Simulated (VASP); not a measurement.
# CdC2 (I4/mmm) in VASP: a series of runs, part 2 of 2

VASP 6.6.1.

## (3) Vibrations by perturbation theory, PBEsol

This run uses another cell than the first one, of 10.95 Å³/atom, 1.049 times its volume.

INCAR

```
PREC = Accurate
ENCUT = 520
EDIFF = 1E-8
ISMEAR = 0
SIGMA = 0.01
LREAL = F
LASPH = T
NELM = 80
ALGO = Normal
ISIF = 2
LWAVE = F
LCHARG = F
GGA = PS
IBRION = 8
NSW = 1
LEPSILON = T
```

KPOINTS

```
Automatic mesh
0
Gamma
  8 8 8
```

POSCAR

```
CdC2
1.0
   -1.7209476293      1.7209476293      2.7718655711
    1.7209476293     -1.7209476293      2.7718655711
    1.7209476293      1.7209476293     -2.7718655711
Cd C
1 2
Direct
    0.0000000000      0.0000000000      0.0000000000
    0.6125100362      0.6125100362      0.0000000000
    0.3874899638      0.3874899638      0.0000000000
```

Potentials or basis: VASP PAW PBE potentials, release 64 (Cd, C).

On the command line:

```sh
$ cat potpaw_PBE.64/Cd/POTCAR potpaw_PBE.64/C/POTCAR > POTCAR
$ mpirun -np 1 vasp_std > vasp.out
```

OUTCAR:

```text
PREC = Accurate
   ENCUT = 520
   EDIFF = 1E-8
   ISMEAR = 0
   LREAL = F
   LASPH = T
   NELM = 80
   ISIF = 2
   GGA = PS
   IBRION = 8
   NSW = 1
   LEPSILON = T

 ion  position               nearest neighbor table
   1  0.000  0.000  0.000-   2 2.15   3 2.15   2 2.51   3 2.51   2 2.51   2 2.51   2 2.51   3 2.51
                             3 2.51   3 2.51
   2  0.613  0.613  0.000-   3 1.25   1 2.15   1 2.51   1 2.51   1 2.51   1 2.51
   3  0.387  0.387  0.000-   2 1.25   1 2.15   1 2.51   1 2.51   1 2.51   1 2.51

  LATTYP: Found a body centered tetragonal cell.
 ALAT       =     3.4418952586
 C/A-ratio  =     1.6106623606

  Lattice vectors:

 A1 = (  -1.7209476293,   1.7209476293,   2.7718655711)
 A2 = (   1.7209476293,  -1.7209476293,   2.7718655711)
 A3 = (   1.7209476293,   1.7209476293,  -2.7718655711)

Analysis of symmetry for initial positions (statically):
=====================================================================
 Subroutine PRICEL returns:
 Original cell was already a primitive cell.

 Routine SETGRP: Setting up the symmetry group for a
 body centered tetragonal supercell.

 Subroutine GETGRP returns: Found 16 space group operations
 (whereof 16 operations were pure point group operations)
 out of a pool of 16 trial point group operations.

The static configuration has the point symmetry D_4h.

Analysis of symmetry for dynamics (positions and initial velocities):
=====================================================================
 Subroutine PRICEL returns:
 Original cell was already a primitive cell.

 Routine SETGRP: Setting up the symmetry group for a
 body centered tetragonal supercell.

 Subroutine GETGRP returns: Found 16 space group operations
 (whereof 16 operations were pure point group operations)
 out of a pool of 16 trial point group operations.

The dynamic configuration has the point symmetry D_4h.

 Subroutine INISYM returns: Found 16 space group operations
 (whereof 16 operations are pure point group operations),
 and found     1 'primitive' translations

----------------------------------------------------------------------------------------

                                     Primitive cell

  volume of cell :      32.8373

  direct lattice vectors                    reciprocal lattice vectors
    -1.720947629  1.720947629  2.771865571     0.000000000  0.290537604  0.180383928
     1.720947629 -1.720947629  2.771865571     0.290537604  0.000000000  0.180383928
[... 630 lines left out ...]

 Free energy of the ion-electron system (eV)
  ---------------------------------------------------
  ---------------------------------------------------
  free energy    TOTEN  =        -0.13758958 eV

  energy without entropy =       -0.13758958

------------------------ aborting loop because EDIFF is reached ----------------------------------------

 INTERNAL STRAIN TENSOR  FOR ION    2  DIRECTION 3   (eV/Angst):
 -----------------------------------------------------------------------------
     1.40804  0.00000  0.00000
     0.00000  1.40804 -0.00000
     0.00000 -0.00000-76.41753

 MACROSCOPIC STATIC DIELECTRIC TENSOR (including local field effects in DFT)
 ------------------------------------------------------
           6.132683     0.000000     0.000000
           0.000000     6.132683     0.000000
           0.000000     0.000000     7.496532
 ------------------------------------------------------

 PIEZOELECTRIC TENSOR (including local field effects)  for field in x, y, z        (e  Angst)
          XX          YY          ZZ          XY          YZ          ZX
  --------------------------------------------------------------------------------
  x     0.00000     0.00000     0.00000     0.00000     0.00000     0.00000
  y     0.00000     0.00000     0.00000     0.00000     0.00000     0.00000
  z     0.00000     0.00000     0.00000     0.00000     0.00000     0.00000

 PIEZOELECTRIC TENSOR (including local field effects)  for field in x, y, z        (C/m^2)
          XX          YY          ZZ          XY          YZ          ZX
  --------------------------------------------------------------------------------
  x     0.00000     0.00000     0.00000     0.00000     0.00000     0.00000
  y     0.00000     0.00000     0.00000     0.00000     0.00000     0.00000
  z     0.00000     0.00000     0.00000     0.00000     0.00000     0.00000

 BORN EFFECTIVE CHARGES (including local field effects) (in |e|, cummulative output)
 ---------------------------------------------------------------------------------
 ion    1
    1     2.61904     0.00000     0.00000
    2    -0.00000     2.61904     0.00000
    3     0.00000     0.00000     2.06142
 ion    2
    1    -1.30952    -0.00000     0.00000
    2     0.00000    -1.30952     0.00000
    3     0.00000     0.00000    -1.03071
 ion    3
    1    -1.30952     0.00000     0.00000
    2     0.00000    -1.30952     0.00000
    3     0.00000    -0.00000    -1.03071

 INTERNAL STRAIN TENSOR FOR ION    3 for displacements in x,y,z  (eV/Angst):
          X           Y           Z          XY          YZ          ZX
  --------------------------------------------------------------------------------
  x     0.00000     0.00000     0.00000     0.00000     0.00000    -1.48785
  y     0.00000     0.00000     0.00000     0.00000    -2.32893     0.00000
  z    -1.40804    -1.40804    76.41753     0.00000     0.00000     0.00000

 SECOND DERIVATIVES (NOT SYMMETRIZED)
 ------------------------------------
               1X          1Y          1Z          2X          2Y          2Z          3X          3Y          3Z
  1X    -1.529253    0.000000    0.000000    0.764627    0.000000    0.000000    0.764627    0.000000    0.000000
  1Y     0.000000   -1.529253    0.000000    0.000000    0.764627    0.000000    0.000000    0.764627    0.000000
  1Z     0.000000   -0.000000  -14.876960    0.000000    0.000000    7.438480    0.000000    0.000000    7.438480
  2X     0.767092    0.000000    0.000000   -3.229137    0.000000    0.000000    2.462045    0.000000    0.000000
  2Y     0.000000    0.767092    0.000000    0.000000   -3.229137    0.000000    0.000000    2.462045    0.000000
  2Z     0.000000    0.000000    7.451331    0.000000    0.000000  -89.944518    0.000000    0.000000   82.493187
  3X     0.767092    0.000000    0.000000    2.462045    0.000000    0.000000   -3.229137    0.000000    0.000000
  3Y     0.000000    0.767092    0.000000    0.000000    2.462045    0.000000    0.000000   -3.229137    0.000000
  3Z     0.000000    0.000000    7.451331    0.000000    0.000000   82.493187    0.000000    0.000000  -89.944518

 Eigenvectors and eigenvalues of the dynamical matrix
 ----------------------------------------------------

   1 f  =   59.234845 THz   372.183510 2PiTHz 1975.861758 cm-1   244.975526 meV
             X         Y         Z           dx          dy          dz
      0.000000  0.000000  0.000000    -0.000000   -0.000000   -0.000000
      0.000000  0.000000  3.395591    -0.000000   -0.000000   -0.707107
      0.000000  0.000000  2.148140     0.000000    0.000000    0.707107
[... 43 lines left out ...]
   9 f/i=    0.004456 THz     0.027998 2PiTHz    0.148639 cm-1     0.018429 meV
             X         Y         Z           dx          dy          dz
      0.000000  0.000000  0.000000    -0.000000    0.000000    0.907843
      0.000000  0.000000  3.395591    -0.000000    0.000000    0.296498
      0.000000  0.000000  2.148140    -0.000000    0.000000    0.296498

--------------------------------------------------------------------------------------------------------

 MACROSCOPIC STATIC DIELECTRIC TENSOR IONIC CONTRIBUTION
 ------------------------------------------------------
          24.690876    -0.000000     0.000000
          -0.000000    24.690876     0.000000
           0.000000     0.000000     1.573137
 ------------------------------------------------------

 ELASTIC MODULI CONTR FROM IONIC RELAXATION (kBar)
 Direction    XX          YY          ZZ          XY          YZ          ZX
 --------------------------------------------------------------------------------
 XX          -1.1219     -1.1219     60.8905      0.0000     -0.0000     -0.0000
 YY          -1.1219     -1.1219     60.8905      0.0000     -0.0000     -0.0000
 ZZ          60.8905     60.8905  -3304.6609      0.0000      0.0000      0.0000
 XY           0.0000      0.0000      0.0000      0.0000      0.0000      0.0000
 YZ          -0.0000     -0.0000      0.0000      0.0000    -93.0003      0.0000
 ZX          -0.0000     -0.0000      0.0000      0.0000      0.0000    -37.9565
 --------------------------------------------------------------------------------

 PIEZOELECTRIC TENSOR IONIC CONTR  for field in x, y, z        (C/m^2)
          XX          YY          ZZ          XY          YZ          ZX
  --------------------------------------------------------------------------------
  x     0.00000     0.00000    -0.00000     0.00000     0.00000     0.00000
  y     0.00000     0.00000    -0.00000     0.00000    -0.00000    -0.00000
  z     0.00000     0.00000    -0.00000     0.00000     0.00000    -0.00000
```

OSZICAR:

```text
N       E                     dE             d eps       ncg     rms          rms(c)
DAV:   1     0.115041956247E+03    0.11504E+03   -0.11361E+04  1716   0.142E+03
DAV:   2    -0.143911229003E+02   -0.12943E+03   -0.12439E+03  1916   0.324E+02
DAV:   3    -0.191429886402E+02   -0.47519E+01   -0.47338E+01  1922   0.660E+01
DAV:   4    -0.191749422187E+02   -0.31954E-01   -0.31944E-01  1916   0.576E+00
[... 186 lines left out ...]
RMM:   9    -0.137589547768E+00   -0.50916E-06   -0.30781E-09  2760   0.285E-04    0.153E-04
RMM:  10    -0.137589563023E+00   -0.15255E-07    0.28888E-08  2715   0.133E-04    0.102E-05
RMM:  11    -0.137589602026E+00   -0.39004E-07    0.10060E-08  2588   0.551E-05    0.713E-06
RMM:  12    -0.137589580585E+00    0.21441E-07   -0.61601E-09  2673   0.398E-05    0.149E-06
RMM:  13    -0.137589580328E+00    0.25714E-09   -0.74956E-09  1694   0.333E-05    0.515E-07
 Linear response finished
```

stdout:

```text
POSCAR found type information on POSCAR CdC
 POSCAR found :  2 types and       3 ions
 scaLAPACK will be used
 -----------------------------------------------------------------------------
|                                                                             |
|                                                                             |
[... 47 lines left out ...]
 first order change of Fermi-energy   0.67225E-04
 force on displaced ion       2 direction 1 :  -3.229   0.000  -0.003
 Born effective charge ion    2 direction 1 :  -1.311   0.000   0.001
 Linear response progress:
 first order change of Fermi-energy   0.28784E+01
 force on displaced ion       2 direction 3 :  -0.000  -0.000 -89.945
 Born effective charge ion    2 direction 3 :   0.000   0.000  -1.029
 Born effective charges drift removed
 Linear response finished
```

Run time: 4.4 min. Hardware: 1 thread of Oxide Virtual Turin-like, shared host; peak memory 0.28 GiB.

What came out:

```yaml
Electronic_dielectric_tensor_diagonal: 6.13, 6.13, 7.50
Born_charges_mean_of_the_diagonal: Cd +2.43; C -1.22 e
Highest_phonon_frequency_at_Γ_LO-TO_splitting_left_out: 1976 cm⁻¹
```

Phonon frequencies in cm⁻¹ (negative: imaginary):
```
              q point                     frequencies
(0.000, 0.000, 0.000)  0 0 0 145 145 359 359 452 1976
```

Electronic dielectric tensor:
```
6.13 0.00 0.00
0.00 6.13 0.00
0.00 0.00 7.50
```

Born effective charge tensors (e):
atom 1, Cd
```
2.62 0.00 0.00
0.00 2.62 0.00
0.00 0.00 2.06
```
atom 2, C
```
-1.31  0.00  0.00
 0.00 -1.31  0.00
 0.00  0.00 -1.03
```
atom 3, C
```
-1.31  0.00  0.00
 0.00 -1.31  0.00
 0.00  0.00 -1.03
```

Caveat: the cell wasn't relaxed at this level first, which shifts response properties; the PAW data sets were made with another functional, which shifts forces and pressure a little.

## (4) Vibrations by perturbation theory, PBEsol

This run uses another cell than the first one, of 11.64 Å³/atom, 1.116 times its volume.

INCAR

```
PREC = Accurate ; ENCUT = 520
EDIFF = 1E-8 ; ISMEAR = 0
SIGMA = 0.01 ; LREAL = F
LASPH = T ; NELM = 80
ALGO = Normal ; ISIF = 2
LWAVE = F ; LCHARG = T
GGA = PS ; IBRION = 8
NSW = 1 ; LEPSILON = T
```

KPOINTS is that of step 3.

POSCAR

```
CdC2
1.0
   -1.7772909251      1.7772909251      2.7644528323
    1.7772909251     -1.7772909251      2.7644528323
    1.7772909251      1.7772909251     -2.7644528323
Cd C
1 2
Direct
    0.0000000000      0.0000000000      0.0000000000
    0.6128279673      0.6128279673      0.0000000000
    0.3871720327      0.3871720327      0.0000000000
```

Potentials or basis: VASP PAW PBE potentials, release 64 (Cd, C).

On the command line:

```sh
$ cat potpaw_PBE.64/Cd/POTCAR potpaw_PBE.64/C/POTCAR > POTCAR
$ mpirun -np 1 vasp_std > vasp.out
```

OUTCAR:

```text
PREC = Accurate
   ENCUT = 520
   EDIFF = 1E-8
   ISMEAR = 0
   LREAL = F
   LASPH = T
   NELM = 80
   ISIF = 2
   GGA = PS
   IBRION = 8
   NSW = 1
   LEPSILON = T

 ion  position               nearest neighbor table
   1  0.000  0.000  0.000-   2 2.14   3 2.14   2 2.59   3 2.59   2 2.59   2 2.59   2 2.59   3 2.59
                             3 2.59   3 2.59
   2  0.613  0.613  0.000-   3 1.25   1 2.14   1 2.59   1 2.59   1 2.59   1 2.59
   3  0.387  0.387  0.000-   2 1.25   1 2.14   1 2.59   1 2.59   1 2.59   1 2.59

  LATTYP: Found a body centered tetragonal cell.
 ALAT       =     3.5545818502
 C/A-ratio  =     1.5554306801

  Lattice vectors:

 A1 = (  -1.7772909251,   1.7772909251,   2.7644528323)
 A2 = (   1.7772909251,  -1.7772909251,   2.7644528323)
 A3 = (   1.7772909251,   1.7772909251,  -2.7644528323)

Analysis of symmetry for initial positions (statically):
=====================================================================
 Subroutine PRICEL returns:
 Original cell was already a primitive cell.

 Routine SETGRP: Setting up the symmetry group for a
 body centered tetragonal supercell.

 Subroutine GETGRP returns: Found 16 space group operations
 (whereof 16 operations were pure point group operations)
 out of a pool of 16 trial point group operations.

The static configuration has the point symmetry D_4h.

Analysis of symmetry for dynamics (positions and initial velocities):
=====================================================================
 Subroutine PRICEL returns:
[... 695 lines left out ...]
    2     0.00000     2.68161     0.00000
    3     0.00000     0.00000     1.96354
 ion    2
    1    -1.34081     0.00000     0.00000
    2     0.00000    -1.34081     0.00000
    3     0.00000     0.00000    -0.98177
 ion    3
    1    -1.34081     0.00000     0.00000
    2     0.00000    -1.34081     0.00000
    3     0.00000     0.00000    -0.98177

 INTERNAL STRAIN TENSOR FOR ION    3 for displacements in x,y,z  (eV/Angst):
          X           Y           Z          XY          YZ          ZX
  --------------------------------------------------------------------------------
  x     0.00000     0.00000     0.00000     0.00000     0.00000    -1.62062
  y     0.00000     0.00000     0.00000     0.00000    -2.40894     0.00000
  z    -1.31561    -1.31561    76.53883     0.00000     0.00000     0.00000

 SECOND DERIVATIVES (NOT SYMMETRIZED)
 ------------------------------------
               1X          1Y          1Z          2X          2Y          2Z          3X          3Y          3Z
  1X    -0.162431    0.000000    0.000000    0.081216    0.000000    0.000000    0.081216    0.000000    0.000000
  1Y     0.000000   -0.162431    0.000000    0.000000    0.081216    0.000000    0.000000    0.081216    0.000000
  1Z     0.000000   -0.000000  -16.273650    0.000000    0.000000    8.136825   -0.000000   -0.000000    8.136825
  2X     0.080455    0.000000    0.000000   -2.717066    0.000000    0.000000    2.636612    0.000000    0.000000
  2Y     0.000000    0.080455    0.000000    0.000000   -2.717066    0.000000    0.000000    2.636612    0.000000
  2Z     0.000000    0.000000    8.143745    0.000000    0.000000  -90.798122    0.000000    0.000000   82.654377
  3X     0.080455    0.000000    0.000000    2.636612    0.000000    0.000000   -2.717066    0.000000    0.000000
  3Y     0.000000    0.080455    0.000000    0.000000    2.636612    0.000000    0.000000   -2.717066    0.000000
  3Z     0.000000    0.000000    8.143745    0.000000    0.000000   82.654377    0.000000    0.000000  -90.798122

 Eigenvectors and eigenvalues of the dynamical matrix
 ----------------------------------------------------

   1 f  =   59.408888 THz   373.277053 2PiTHz 1981.667200 cm-1   245.695309 meV
             X         Y         Z           dx          dy          dz
      0.000000  0.000000  0.000000    -0.000000    0.000000   -0.000000
      0.000000  0.000000  3.388268    -0.000000    0.000000   -0.707107
      0.000000  0.000000  2.140638     0.000000   -0.000000    0.707107
[... 43 lines left out ...]
   9 f/i=    0.002537 THz     0.015938 2PiTHz    0.084612 cm-1     0.010491 meV
             X         Y         Z           dx          dy          dz
      0.000000  0.000000  0.000000    -0.081387   -0.903290    0.000000
      0.000000  0.000000  3.388268    -0.026729   -0.296660    0.000000
      0.000000  0.000000  2.140638    -0.026729   -0.296660    0.000000

--------------------------------------------------------------------------------------------------------

 MACROSCOPIC STATIC DIELECTRIC TENSOR IONIC CONTRIBUTION
 ------------------------------------------------------
         230.068405     0.000000    -0.000000
           0.000000   230.068405     0.000000
          -0.000000     0.000000     1.227017
 ------------------------------------------------------

 ELASTIC MODULI CONTR FROM IONIC RELAXATION (kBar)
 Direction    XX          YY          ZZ          XY          YZ          ZX
 --------------------------------------------------------------------------------
 XX          -0.9154     -0.9154     53.2578      0.0000     -0.0000      0.0000
 YY          -0.9154     -0.9154     53.2578      0.0000     -0.0000      0.0000
 ZZ          53.2578     53.2578  -3098.3998      0.0000      0.0000     -0.0000
 XY           0.0000      0.0000      0.0000      0.0000      0.0000      0.0000
 YZ          -0.0000     -0.0000      0.0000      0.0000    -99.4380     -0.0000
 ZX           0.0000      0.0000     -0.0000      0.0000     -0.0000    -45.0055
 --------------------------------------------------------------------------------

 PIEZOELECTRIC TENSOR IONIC CONTR  for field in x, y, z        (C/m^2)
          XX          YY          ZZ          XY          YZ          ZX
  --------------------------------------------------------------------------------
  x     0.00000     0.00000    -0.00000     0.00000     0.00000     0.00000
  y    -0.00000    -0.00000     0.00000     0.00000    -0.00000     0.00000
  z    -0.00000    -0.00000     0.00000     0.00000     0.00000     0.00000
```

OSZICAR:

```text
N       E                     dE             d eps       ncg     rms          rms(c)
DAV:   1     0.118144494253E+03    0.11814E+03   -0.11224E+04  1716   0.141E+03
DAV:   2    -0.145062077974E+02   -0.13265E+03   -0.12783E+03  1946   0.325E+02
DAV:   3    -0.195090391334E+02   -0.50028E+01   -0.49899E+01  1880   0.671E+01
DAV:   4    -0.195405770306E+02   -0.31538E-01   -0.31533E-01  1958   0.578E+00
[... 182 lines left out ...]
RMM:   9    -0.137039039551E+00   -0.49594E-06   -0.37138E-10  2731   0.320E-04    0.164E-04
RMM:  10    -0.137039028212E+00    0.11338E-07    0.31187E-08  2721   0.135E-04    0.105E-05
RMM:  11    -0.137039063071E+00   -0.34859E-07    0.41651E-08  2535   0.523E-05    0.737E-06
RMM:  12    -0.137039041525E+00    0.21546E-07    0.17611E-08  2634   0.368E-05    0.149E-06
RMM:  13    -0.137039041137E+00    0.38797E-09    0.15418E-08  1734   0.294E-05    0.545E-07
 Linear response finished
```

Wall time 5.8 min (1 thread of Oxide Virtual Turin-like, shared host); peak memory 0.29 GiB.

Results:

```
Electronic dielectric tensor (diagonal)                 : 5.82, 5.82, 7.07
Born charges (mean of the diagonal)                     : Cd +2.44; C -1.22 e
Highest phonon frequency at Γ, LO-TO splitting left out : 1982 cm⁻¹
```

Phonon frequencies in cm⁻¹ (negative: imaginary):
```csv
q point,frequencies
"(0.000, 0.000, 0.000)",0 0 0 47 47 348 348 473 1982
```

Electronic dielectric tensor:
```
5.82 0.00 0.00
0.00 5.82 0.00
0.00 0.00 7.07
```

Born effective charge tensors (e):
atom 1, Cd
```
2.68 0.00 0.00
0.00 2.68 0.00
0.00 0.00 1.96
```
atom 2, C
```
-1.34  0.00  0.00
 0.00 -1.34  0.00
 0.00  0.00 -0.98
```
atom 3, C
```
-1.34  0.00  0.00
 0.00 -1.34  0.00
 0.00  0.00 -0.98
```

Caveat: the cell wasn't relaxed at this level first, which shifts response properties; the PAW data sets were made with another functional, which shifts forces and pressure a little.
